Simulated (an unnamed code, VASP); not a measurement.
## Two plane-wave programs on TaN

File INCAR:

```
SYSTEM = TaN
  PREC = Accurate
  ENCUT = 600
  EDIFF = 1E-6
  ISMEAR = 0
  SIGMA = 0.1
  LREAL = .FALSE.
  LASPH = .TRUE.
  NELM = 120
  ALGO = Normal
  ISIF = 2
  LWAVE = .FALSE.
  LCHARG = .FALSE.
  NBANDS = 15
  GGA_COMPAT = .FALSE.
```

KPOINTS

```
Automatic mesh
0
G
  9 9 6
  0 0 0
```

Contents of POSCAR:

```
TaN
1.0
    2.9300000000      0.0000000000      0.0000000000
   -1.4650000000      2.5374544000      0.0000000000
    0.0000000000      0.0000000000      2.8700000000
Ta N
1 1
Direct
    0.0000000000      0.0000000000      0.0000000000
    0.3333333000      0.6666667000      0.5000000000
```

Input for the unnamed code:

```yaml
crystal:
  lattice:
    - [2.93, 0.0, 0.0]
    - [-1.465, 2.5374544, 0.0]
    - [0.0, 0.0, 2.87]
  atoms:
    - { symbol: Ta, position: [0.0, 0.0, 0.0] }
    - { symbol: "N", position: [0.3333333, 0.6666667, 0.5] }
basis:
  ecutwfc: 420
kpoints:
  mp_grid: { grid: [9, 9, 6] }
hamiltonian:
  xc: lda
  pseudopotentials: { kind: paw, paw: { folder: soft_1 } }
scf:
  occupations: { method: gaussian, width: 0.1 }
output:
  forces: true
  stress: true
  eigenvalues: true
```

Alike in both runs: task single point; functional LDA; k mesh 9 × 9 × 6; occupations gaussian, width 0.1 eV; no spin polarisation.

|  | VASP | unnamed code |
| --- | --- | --- |
| version | VASP 6.6.1 | unnamed code |
| potentials or method | VASP PAW LDA potentials, release 64 (Ta_pv, N), cutoff 600 eV | scalar-relativistic, plane waves, PAW |
| valence electrons in the cell | 16 | 18 |

|  | VASP | unnamed code | unnamed code less VASP |
| --- | --- | --- | --- |
| gap on the k mesh at the Fermi level (eV) | none | none | - |
| pressure (GPa) | -6.3 | -8.2 | -1.82 |
| traceless stress, the component that is largest in VASP (GPa) | -0.26 | -0.41 | -0.146 |

LDA's correlation is that of Perdew and Zunger in VASP and of Perdew and Wang (1992) in the unnamed code. A gap of «none» marks a metal or a gap that the smearing closes. VASP's potentials hold 16 valence electrons a cell and the unnamed code's 18, so a difference there can come from the potentials and not from the codes.

The k mesh is coarse, so the values compare programs but aren't converged. Neither program's run includes spin-orbit coupling.

Run times:

|  | unnamed code | VASP |
| --- | --- | --- |
| wall time | 0.36 s | not given |
| run on | 4 threads | 1 core |
| processor | Intel Xeon 6975P-C (Granite Rapids) | Intel Xeon 8259CL |
| launch command | `dft run input.yaml --threads 4 --pin off --max-ram 10240MiB --backend cpu --events-out ev --progress --plain --runs-dir out` | `mpirun -np 1 vasp_std > vasp.out` |

Each run was timed once on a shared host, so it is rough. A time includes anything else that the run computed. The unnamed code was a development build.
